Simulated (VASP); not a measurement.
# ZnO (P6_3mc) in VASP: relaxation of cell and atoms with PBE

Aim: the relaxation of cell and atoms of ZnO with PBE.

All numbers are computed with VASP 6.6.1; they aren't measurements. Logs are shortened: lines on timing, memory, paths and dates and some standing lists are left out, and cuts for length are marked.

### Step 1. The cell of the first run

Symmetry: P6_3mc, No. 186, hexagonal system. The conventional cell has a = 3.249 Å, b = 3.249 Å, c = 5.206 Å, α = 90.00°, β = 90.00°, γ = 120.00°. Within 2.6 Å of Zn (site symmetry 3m) lie 4 O at 1.97 to 1.98 Å. Within 2.6 Å of O (site symmetry 3m) lie 4 Zn at 1.97 to 1.98 Å.

### Step 2. Relaxation of cell and atoms, PBE

INCAR

```
SYSTEM = ZnO
PREC = Accurate
ENCUT = 600
EDIFF = 1E-7
ISMEAR = 0
SIGMA = 0.02
LREAL = .False.
LASPH = .True.
NELM = 100
ALGO = Normal
ISIF = 3
LWAVE = .False.
LCHARG = .False.
GGA = PE
IBRION = 2
NSW = 80
EDIFFG = -0.005
```

KPOINTS

```
regular mesh
0
Gamma
  21 21 12
  0 0 0
```

POSCAR

```
ZnO
1.0
    3.2493080000      0.0000000000      0.0000000000
   -1.6246540000      2.8139832727      0.0000000000
    0.0000000000      0.0000000000      5.2057090000
Zn O
2 2
Direct
    0.3333333333      0.6666666667      0.5000000000
    0.6666666667      0.3333333333      0.0000000000
    0.6666666667      0.3333333333      0.3790100000
    0.3333333333      0.6666666667      0.8790100000
```

Potentials or basis: VASP PAW PBE potentials, release 64 (Zn, O).

Launch:

```bash
$ cat potpaw_PBE.64/Zn/POTCAR potpaw_PBE.64/O/POTCAR > POTCAR
$ mpirun -np 1 vasp_std > vasp.out
```

OUTCAR:

```text
SYSTEM = ZnO
   PREC = Accurate
   ENCUT = 600
   EDIFF = 1E-7
   ISMEAR = 0
   LREAL = .False.
   LASPH = .True.
   NELM = 100
   ISIF = 3
   GGA = PE
   IBRION = 2
   NSW = 80
   EDIFFG = -0.005

 ion  position               nearest neighbor table
   1  0.333  0.667  0.500-   4 1.97   3 1.98   3 1.98   3 1.98
   2  0.667  0.333  0.000-   3 1.97   4 1.98   4 1.98   4 1.98
   3  0.667  0.333  0.379-   2 1.97   1 1.98   1 1.98   1 1.98
   4  0.333  0.667  0.879-   1 1.97   2 1.98   2 1.98   2 1.98

  LATTYP: Found a hexagonal cell.
 ALAT       =     3.2493080000
 C/A-ratio  =     1.6020977390

  Lattice vectors:

 A1 = (   3.2493080000,   0.0000000000,   0.0000000000)
 A2 = (  -1.6246540000,   2.8139832727,   0.0000000000)
 A3 = (   0.0000000000,   0.0000000000,   5.2057090000)

Analysis of symmetry for initial positions (statically):
=====================================================================
 Subroutine PRICEL returns:
 Original cell was already a primitive cell.

 Routine SETGRP: Setting up the symmetry group for a
 hexagonal supercell.

 Subroutine GETGRP returns: Found 12 space group operations
 (whereof  6 operations were pure point group operations)
 out of a pool of 24 trial point group operations.

The static configuration has the point symmetry C_3v.
 The point group associated with its full space group is C_6v.

Analysis of symmetry for dynamics (positions and initial velocities):
=====================================================================
 Subroutine PRICEL returns:
 Original cell was already a primitive cell.

 Routine SETGRP: Setting up the symmetry group for a
 hexagonal supercell.

 Subroutine GETGRP returns: Found 12 space group operations
 (whereof  6 operations were pure point group operations)
 out of a pool of 24 trial point group operations.

The dynamic configuration has the point symmetry C_3v.
 The point group associated with its full space group is C_6v.

 Subroutine INISYM returns: Found 12 space group operations
 (whereof  6 operations are pure point group operations),
 and found     1 'primitive' translations

----------------------------------------------------------------------------------------

                                     Primitive cell

  volume of cell :      47.5984

  direct lattice vectors                    reciprocal lattice vectors
     3.249308000  0.000000000  0.000000000     0.307757836  0.177684070  0.000000000
    -1.624654000  2.813983273  0.000000000     0.000000000  0.355368139  0.000000000
     0.000000000  0.000000000  5.205709000     0.000000000  0.000000000  0.192096792

  length of vectors
     3.249308000  3.249308000  5.205709000     0.355368139  0.355368139  0.192096792

  position of ions in fractional coordinates (direct lattice)
     0.333333333  0.666666667  0.500000000
     0.666666667  0.333333333  0.000000000
     0.666666667  0.333333333  0.379010000
     0.333333333  0.666666667  0.879010000

  ion indices of the primitive-cell ions
   primitive index   ion index
                 1           1
                 2           2
                 3           3
                 4           4

----------------------------------------------------------------------------------------

 KPOINTS: regular mesh

Automatic generation of k-mesh.
 Grid dimensions read from file:
 generate k-points for:   21   21   12

 Generating k-lattice:

  Cartesian coordinates                     Fractional coordinates (reciprocal lattice)
     0.014655135  0.008461146  0.000000000     0.047619048  0.000000000  0.000000000
     0.000000000  0.016922292  0.000000000     0.000000000  0.047619048  0.000000000
     0.000000000  0.000000000  0.016008066     0.000000000  0.000000000  0.083333333

  Length of vectors
     0.016922292  0.016922292  0.016008066

  Shift w.r.t. Gamma in fractional coordinates (k-lattice)
     0.000000000  0.000000000  0.000000000

 Subroutine IBZKPT returns following result:
 ===========================================

 Found    336 irreducible k-points:

 Following reciprocal coordinates:
            Coordinates               Weight
  0.000000  0.000000  0.000000      1.000000
  0.047619  0.000000  0.000000      6.000000
  0.095238 -0.000000  0.000000      6.000000
  0.142857  0.000000  0.000000      6.000000
  0.190476 -0.000000  0.000000      6.000000
  0.238095 -0.000000  0.000000      6.000000
[... 16 lines left out ...]
  0.142857  0.095238  0.000000     12.000000
  0.190476  0.095238  0.000000     12.000000
 [... further k-points ...]
   k-points           NKPTS =    336   k-points in BZ     NKDIM =    336   number of bands    NBANDS=     22
   number of dos      NEDOS =    301   number of ions     NIONS =      4
   total plane-waves  NPLWV =  32928
   dimension x,y,z NGX =    28 NGY =   28 NGZ =   42
   dimension x,y,z NGXF=    56 NGYF=   56 NGZF=   84
   ions per type =               2   2
   NGX,Y,Z   is equivalent  to a cutoff of  14.33, 14.33, 13.41 a.u.
   NGXF,Y,Z  is equivalent  to a cutoff of  28.65, 28.65, 26.83 a.u.
 SYSTEM =  ZnO
   PREC   = accura    normal or accurate (medium, high low for compatibility)
   ISTART =      0    job   : 0-new  1-cont  2-samecut
   ICHARG =      2    charge: 1-file 2-atom 10-const
   ISPIN  =      1    spin polarized calculation?
   LNONCOLLINEAR =      F non collinear calculations
   LSORBIT =      F    spin-orbit coupling
   LASPH  =      T    aspherical Exc in radial PAW
   ENCUT  =  600.0 eV  44.10 Ry    6.64 a.u.   6.49  6.49 10.40*2*pi/ulx,y,z
   NELM   =    100;   NELMIN=  2; NELMDL= -5     # of ELM steps
   EDIFF  = 0.1E-06   stopping-criterion for ELM
   LREAL  =      F    real-space projection
   EDIFFG = -.5E-02   stopping-criterion for IOM
   NSW    =     80    number of steps for IOM
   IBRION =      2    ionic relax: 0-MD 1-quasi-New 2-CG
   NFREE  =      1    steps in history (QN), initial steepest desc. (CG)
   ISIF   =      3    stress and relaxation
   ISYM   =      2    0-nonsym 1-usesym 2-fastsym
   POTIM  = 0.5000    time-step for ionic-motion
   TEBEG  =    0.0;   TEEND  =   0.0 temperature during run
   PSTRESS=    0.0 pullay stress
   NELECT =      36.0000    total number of electrons
   NUPDOWN=      -1.0000    fix difference up-down
   EMIN   =  10.00;   EMAX   =-10.00  energy-range for DOS
   EFERMI =   0.00;   METHOD = LEGACY
   ISMEAR =     0;   SIGMA  =   0.02  broadening in eV -4-tet -1-fermi 0-gaus
   EFERMI_NEDOS =   21; number of points for ismear=-14 and -15
   IALGO  =     38    algorithm
   IMIX   =      4    mixing-type and parameters
     AMIX     =   0.40;   BMIX     =  1.00
     AMIX_MAG =   1.60;   BMIX_MAG =  1.00
  volume/ion in A,a.u.               =      11.90        80.30
  Fermi-wavevector in a.u.,A,eV,Ry     =   1.491574  2.818667 30.270160  2.224794
  Thomas-Fermi vector in A             =   2.604212
   LORBIT       =      0    0 simple, 1 ext, 2 COOP (PROOUT), +10 PAW based schemes
   GGA     = PE    functional components
   LHFCALC =     F    Hartree Fock is set to
   AEXX    =    0.0000 exact exchange contribution
   IVDW    =     0    specifies the selected vdW correction
   LEPSILON=     F    determine dielectric tensor
   LRPA    =     F    only Hartree local field effects (RPA)
 conjugate gradient relaxation of ions
 non-spin polarized calculation
 Gauss-broadening in eV      SIGMA  =   0.02
  energy-cutoff  :      600.00
  volume of cell :       47.60
 maximum number of plane-waves:      1617
 NGX is ok and might be reduce to    28

--------------------------------------- Ionic step        1  -------------------------------------------

 number of electron      36.0000008 magnetization

 Free energy of the ion-electron system (eV)
  ---------------------------------------------------
  ext. energy  EPLUGINS =         0.00000000
  ---------------------------------------------------
  free energy    TOTEN  =       -17.82654331 eV

  energy without entropy =      -17.82654331  energy(sigma->0) =      -17.82654331

------------------------ aborting loop because EDIFF is reached ----------------------------------------

  FORCE on cell =-STRESS in cart. coord.  units (eV):
  Direction    XX          YY          ZZ          XY          YZ          ZX
  --------------------------------------------------------------------------------------
  -------------------------------------------------------------------------------------
  Total        1.5528787      1.5528787      2.0759368      0.0000000     -0.0000000      0.0000000
  in kB       52.2704020     52.2704020     69.8767072      0.0000000     -0.0000000      0.0000000
  external PRESSURE =      58.1391704 kB  Pullay stress =       0.0000000 kB
[... 95 lines left out ...]
  FREE ENERGIE OF THE ION-ELECTRON SYSTEM (eV)
  ---------------------------------------------------
  free  energy   TOTEN  =       -17.8622450252 eV

  energy  without entropy=      -17.8622450252  energy(sigma->0) =      -17.86224503

[... ionic steps 4 to 8 ...]

--------------------------------------- Ionic step        9  -------------------------------------------

 number of electron      36.0000014 magnetization

------------------------ aborting loop because EDIFF is reached ----------------------------------------

  FORCE on cell =-STRESS in cart. coord.  units (eV):
  Direction    XX          YY          ZZ          XY          YZ          ZX
  --------------------------------------------------------------------------------------
  -------------------------------------------------------------------------------------
  Total        0.0076366      0.0076366      0.0040435      0.0000000     -0.0000000      0.0000000
  in kB        0.2467787      0.2467787      0.1306669      0.0000000     -0.0000000      0.0000000
  external PRESSURE =       0.2080748 kB  Pullay stress =       0.0000000 kB
[... 61 lines left out ...]
  energy  without entropy=      -17.8623539263  energy(sigma->0) =      -17.86235393

--------------------------------------- Ionic step       11  -------------------------------------------

 number of electron      36.0000014 magnetization

 Free energy of the ion-electron system (eV)
  ---------------------------------------------------
  ext. energy  EPLUGINS =         0.00000000
  ---------------------------------------------------
  free energy    TOTEN  =       -17.86237072 eV

  energy without entropy =      -17.86237072  energy(sigma->0) =      -17.86237072

 E-fermi :   1.0053     XC(G=0): -10.6950

 val. band max:        0.8434878777   @ k =   0.0000   0.0000   0.0000
 cond. band min:       1.5637036519   @ k =   0.0000   0.0000   0.0000
 fundamental gap:      0.7202157742
 Fermi energy:         1.0052619858

 k-point     1 :       0.0000    0.0000    0.0000
  band No.  band energies     occupation
      1     -16.9304      2.00000
      2     -16.2713      2.00000
      3      -4.6677      2.00000
      4      -4.6677      2.00000
      5      -4.6288      2.00000
      6      -4.4954      2.00000
[... 574 lines left out ...]
      6      -4.4210      2.00000
[... 14 lines left out ...]
     21       8.9444      0.00000
     22      10.4473      0.00000

 [... further k-points ...]

------------------------ aborting loop because EDIFF is reached ----------------------------------------

  FORCE on cell =-STRESS in cart. coord.  units (eV):
  Direction    XX          YY          ZZ          XY          YZ          ZX
  --------------------------------------------------------------------------------------
  -------------------------------------------------------------------------------------
  Total       -0.0020052     -0.0020052      0.0087738      0.0000000      0.0000000      0.0000000
  in kB       -0.0647885     -0.0647885      0.2834785      0.0000000      0.0000000      0.0000000
  external PRESSURE =       0.0513005 kB  Pullay stress =       0.0000000 kB
[... 19 lines left out ...]
  FREE ENERGIE OF THE ION-ELECTRON SYSTEM (eV)
  ---------------------------------------------------
  free  energy   TOTEN  =       -17.8623707175 eV

  energy  without entropy=      -17.8623707175  energy(sigma->0) =      -17.86237072

 reached required accuracy - stopping structural energy minimisation
```

Wall time 69 min (1 thread of Oxide Virtual Turin-like, shared host); peak memory 0.45 GiB.

What came out:

```yaml
Free_energy: -17.8624 eV
Relaxed_volume: 12.40 Å³/atom
Relaxed_cell: a = 3.286 Å, b = 3.286 Å, c = 5.303 Å, α = 90.00°, β = 90.00°, γ = 120.00°
Space_group_after_relaxing_to_0.1_Å: P6_3mc (No. 186)
Energy_gained_by_relaxing: 9.0 meV/atom
Ionic_steps: 11
Pressure_after_relaxing: 0.0 GPa
Band_gap_on_the_k_mesh: 0.72 eV
```

The path:
| step | energy change (eV) | largest force (eV/Å) | pressure (GPa) | volume (Å³) |
| --- | --- | --- | --- | --- |
| 1 | 0.0000 | 0.0740 | 5.81 | 47.60 |
| 2 | -0.0272 | 0.0275 | -2.53 | 50.63 |
| 3 | -0.0357 | 0.0016 | 0.01 | 49.59 |
| 4 | -0.0357 | 0.0026 | -0.11 | 49.63 |
| 5 | -0.0358 | 0.0098 | 0.05 | 49.58 |
| 6 | -0.0358 | 0.0106 | 0.05 | 49.57 |
| 7 | -0.0358 | 0.0121 | 0.08 | 49.56 |
| 8 | -0.0358 | 0.0110 | 0.08 | 49.56 |
| 9 | -0.0358 | 0.0104 | 0.02 | 49.58 |
| 10 | -0.0358 | 0.0097 | -0.03 | 49.60 |
| 11 | -0.0358 | 0.0003 | 0.01 | 49.59 |

Final structure:
```
Zn O
1.0
     3.28605    0.00000    0.00000
    -1.64302    2.84580    0.00000
     0.00000    0.00000    5.30271
Zn O
2 2
Direct
  0.33333 0.66667 0.49995
  0.66667 0.33333 0.99995
  0.66667 0.33333 0.37906
  0.33333 0.66667 0.87906
```

Levels at points of the mesh, in eV from the valence-band top:
| k point | band 15 | band 16 | band 17 | band 18 | band 19 | band 20 | band 21 | band 22 |
| --- | --- | --- | --- | --- | --- | --- | --- | --- |
| (0.00, 0.00, 0.00) | -0.75 | -0.08 | 0.00 | 0.00 | 0.72 | 5.07 | 8.05 | 12.70 |
| (0.00, 0.00, 0.50) | -0.37 | -0.37 | -0.37 | -0.37 | 3.35 | 3.35 | 9.89 | 9.89 |

Caveat: semilocal functionals underestimate gaps, and a narrow one can read as zero.
